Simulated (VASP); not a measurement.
C, 2 atoms in the cell. The typed cell holds 2 atoms: a = 2.442 Å, b = 2.442 Å, c = 3.881 Å, α = 108.27°, β = 108.27°, γ = 60.00°. 

- Program: VASP 6.6.1
- Task: relaxation of shape and atoms at fixed volume
- Functional: PBEsol
- Potentials or basis: VASP PAW PBE potentials, release 64 (C)
- Cutoff: 600 eV
- k mesh: 14 × 14 × 8
- Occupations: gaussian, width 0.01 eV
- Spin: no spin polarisation
- Dipole correction: no
- Further INCAR settings: ALGO = Normal; EDIFF = 1e-07; IBRION = 2; EDIFFG = -0.001; NSW = 80; ISIF = 4

Potentials or basis: VASP PAW PBE potentials, release 64 (C).

The run is started by

```sh
$ cat potpaw_PBE.64/C/POTCAR > POTCAR
$ mpirun -np 1 vasp_std > vasp.out
```

Hardware: 1 thread of Intel(R) Xeon(R) Platinum 8259CL CPU @ 2.50GHz (Skylake/Cascade Lake), with other jobs on the host.

**Question.** How long does it take, and how much memory?

**Answer.** Wall time 3.9 min on 1 thread of Intel(R) Xeon(R) Platinum 8259CL CPU @ 2.50GHz (Skylake/Cascade Lake), with other jobs on the host, peak memory 0.18 GiB. Counts: scf iterations 50, k points 429, ion steps 12.
